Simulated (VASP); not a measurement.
# NaAcO2 (R-3m) in VASP: further runs, part 2 of 2

VASP 6.6.1. The steps go on from the part before.

### 3 Relaxation of shape and atoms at fixed volume, PBE (18.43 Å³/atom)

This run uses another cell than the first one, of 18.43 Å³/atom.

The input, INCAR:

```
ALGO = Normal
EDIFF = 1E-6
EDIFFG = -0.04
ENCUT = 600
GGA = PE
IBRION = 2
ISIF = 4
ISMEAR = 0
LASPH = T
LCHARG = F
LREAL = F
LWAVE = F
NELM = 60
NSW = 60
PREC = Accurate
SIGMA = 0.05
```

The input, KPOINTS:

```
k-points
0
Gamma
  6 6 6
```

The input, POSCAR:

```
NaAcO2
1.0
    1.9033694752      1.0989108788      5.8741406625
   -1.9033694752      1.0989108788      5.8741406625
    0.0000000000     -2.1978217577      5.8741406625
Na Ac O
1 1 2
Direct
    0.5000000000      0.5000000000      0.5000000000
    0.0000000000      0.0000000000      0.0000000000
    0.2636317238      0.2636317238      0.2636317238
    0.7363682762      0.7363682762      0.7363682762
```

Potentials or basis: VASP PAW PBE potentials, release 64 (Na_pv, Ac, O).

On the command line:

```console
> cat potpaw_PBE.64/Na_pv/POTCAR potpaw_PBE.64/Ac/POTCAR potpaw_PBE.64/O/POTCAR > POTCAR
> mpirun -np 1 vasp_std > vasp.out
```

OUTCAR:

```text
EDIFF = 1E-6
   EDIFFG = -0.04
   ENCUT = 600
   GGA = PE
   IBRION = 2
   ISIF = 4
   ISMEAR = 0
   LASPH = T
   LREAL = F
   NELM = 60
   NSW = 60
   PREC = Accurate

 ion  position               nearest neighbor table
   1  0.500  0.500  0.500-
   2  0.000  0.000  0.000-   4 2.52   3 2.52   4 2.52   4 2.52   3 2.52   3 2.52
   3  0.264  0.264  0.264-   2 2.52   2 2.52   2 2.52
   4  0.736  0.736  0.736-   2 2.52   2 2.52   2 2.52

  LATTYP: Found a trigonal (rhomboedric) cell.
 ALAT       =     6.2718377691
 COS(alpha) =     0.8158012988

  Lattice vectors:

 A1 = (   1.9033694752,   1.0989108788,   5.8741406625)
 A2 = (  -1.9033694752,   1.0989108788,   5.8741406625)
 A3 = (   0.0000000000,  -2.1978217577,   5.8741406625)

Analysis of symmetry for initial positions (statically):
=====================================================================
 Subroutine PRICEL returns:
 Original cell was already a primitive cell.

 Routine SETGRP: Setting up the symmetry group for a
 trigonal (rhombohedral) supercell.

 Subroutine GETGRP returns: Found 12 space group operations
 (whereof 12 operations were pure point group operations)
[... 176 lines left out ...]
  -------------------------------------------------------------------------------------
  Total        0.6394500      0.6394500     -0.2221041      0.0000000      0.0000000      0.0000000
  in kB       13.8974793     13.8974793     -4.8270960      0.0000000      0.0000000      0.0000000
  external PRESSURE =       7.6559542 kB  Pullay stress =       0.0000000 kB
[... 63 lines left out ...]
--------------------------------------- Ionic step        3  -------------------------------------------

 number of electron      30.0000001 magnetization

 Free energy of the ion-electron system (eV)
  ---------------------------------------------------
  ext. energy  EPLUGINS =         0.00000000
  ---------------------------------------------------
  free energy    TOTEN  =       -25.39037767 eV

  energy without entropy =      -25.39037767  energy(sigma->0) =      -25.39037767

 E-fermi :   3.0730     XC(G=0):  -9.4405

 val. band max:        2.7336015966   @ k =   0.5000   0.0000   0.0000
 cond. band min:       5.4972873516   @ k =   0.0000   0.0000   0.0000
 fundamental gap:      2.7636857550
 Fermi energy:         3.0729831905

 k-point     1 :       0.0000    0.0000    0.0000
  band No.  band energies     occupation
      1     -29.4023      2.00000
      2     -19.7573      2.00000
      3     -19.6979      2.00000
      4     -19.6979      2.00000
      5     -13.3014      2.00000
      6     -12.6556      2.00000
[... 505 lines left out ...]
      6     -12.9458      2.00000
[... 11 lines left out ...]
     18       8.9716      0.00000
     19       9.5213      0.00000

 [... further k-points ...]

------------------------ aborting loop because EDIFF is reached ----------------------------------------

  FORCE on cell =-STRESS in cart. coord.  units (eV):
  Direction    XX          YY          ZZ          XY          YZ          ZX
  --------------------------------------------------------------------------------------
  -------------------------------------------------------------------------------------
  Total       -0.6237683     -0.6237683     -0.5277380      0.0000000      0.0000000      0.0000000
  in kB      -13.5566613    -13.5566613    -11.4695861      0.0000000      0.0000000      0.0000000
  external PRESSURE =     -12.8609696 kB  Pullay stress =       0.0000000 kB
[... 19 lines left out ...]
  FREE ENERGIE OF THE ION-ELECTRON SYSTEM (eV)
  ---------------------------------------------------
  free  energy   TOTEN  =       -25.3903776716 eV

  energy  without entropy=      -25.3903776716  energy(sigma->0) =      -25.39037767

 reached required accuracy - stopping structural energy minimisation
```

OSZICAR:

```text
N       E                     dE             d eps       ncg     rms          rms(c)
DAV:   1     0.404672484393E+03    0.40467E+03   -0.15197E+04  1216   0.183E+03
[... 24 lines left out ...]
DAV:   1    -0.254027291207E+02   -0.19206E-01   -0.90211E+00  1296   0.232E+01    0.147E+00
DAV:   2    -0.254006795261E+02    0.20496E-02   -0.22006E-01  1333   0.399E+00    0.798E-01
DAV:   3    -0.253906273616E+02    0.10052E-01   -0.25550E-02  1914   0.128E+00    0.191E-01
DAV:   4    -0.253904005345E+02    0.22683E-03   -0.40272E-03  1693   0.445E-01    0.807E-02
DAV:   5    -0.253903780882E+02    0.22446E-04   -0.13215E-04  1928   0.956E-02    0.384E-02
DAV:   6    -0.253903764629E+02    0.16253E-05   -0.27684E-05  1416   0.461E-02    0.103E-02
DAV:   7    -0.253903777627E+02   -0.12998E-05   -0.55873E-06  1614   0.185E-02    0.323E-03
DAV:   8    -0.253903776716E+02    0.91118E-07   -0.13710E-06  1032   0.909E-03
   3 F= -.25390378E+02 E0= -.25390378E+02  d E =-.220452E-01
```

CONTCAR:

```text
NaAcO2
   1.00000000000000
     1.9193795393839348    1.1081542936644180    5.7765537723978575
    -1.9193795393839348    1.1081542936644180    5.7765537723978575
     0.0000000000000000   -2.2163085874290323    5.7765537723977367
  Na              Ac              O
     1     1     2
Direct
     0.5000000000000000    0.5000000000000000    0.5000000000000000
     0.0000000000000000    0.0000000000000000    0.0000000000000000
     0.2611425407525492    0.2611425407525492    0.2611425407525497
     0.7388574592474507    0.7388574592474507    0.7388574592474503

  0.00000000E+00  0.00000000E+00  0.00000000E+00
  0.00000000E+00  0.00000000E+00  0.00000000E+00
  0.00000000E+00  0.00000000E+00  0.00000000E+00
  0.00000000E+00  0.00000000E+00  0.00000000E+00
```

It took 3 min on 1 thread of Intel Xeon 6975P-C (Granite Rapids), shared host; peak memory 0.41 GiB.

Results:

| Property | Result |
| --- | --- |
| Free energy | -25.3904 eV |
| Energy gained by relaxing | 5.5 meV/atom |
| Ionic steps | 3 |
| Pressure after relaxing | -1.3 GPa |
| Largest force after relaxing | 0.008 eV/Å |
| Band gap on the k mesh | 2.76 eV (least direct gap 3.31 eV) |

Forces in eV/Å, atoms in the order of the input:
```
Na   0.000  0.000  0.000
Ac   0.000  0.000  0.000
O    0.000  0.000  0.008
O    0.000  0.000 -0.008
```

Step by step:
```tsv
step	energy change (eV)	largest force (eV/Å)	pressure (GPa)	volume (Å³)
1	0.0000	0.3761	0.77	73.72
2	-0.0152	0.2144	-0.11	73.72
3	-0.0220	0.0078	-1.29	73.72
```

Final structure:
```
Na Ac O
1.0
     1.91938    1.10815    5.77655
    -1.91938    1.10815    5.77655
     0.00000   -2.21631    5.77655
Na Ac O
1 1 2
Direct
  0.50000 0.50000 0.50000
  0.00000 0.00000 0.00000
  0.26114 0.26114 0.26114
  0.73886 0.73886 0.73886
```

Levels at points of the mesh, in eV from the valence-band top:
| k point | band 13 | band 14 | band 15 | band 16 | band 17 | band 18 |
| --- | --- | --- | --- | --- | --- | --- |
| (0.00, 0.00, 0.00) | -0.71 | -0.54 | -0.54 | 2.76 | 6.28 | 6.28 |
| (0.50, 0.00, 0.00) | -0.86 | -0.18 | 0.00 | 4.54 | 5.78 | 6.15 |
| (0.50, 0.50, 0.00) | -0.64 | -0.26 | -0.26 | 4.26 | 5.71 | 6.64 |
| (0.50, 0.50, 0.50) | -1.62 | -0.60 | -0.60 | 4.72 | 5.06 | 6.38 |

Caveat: spin-orbit coupling is left out, which moves the levels of the heavy elements. A k mesh can miss the band edges.
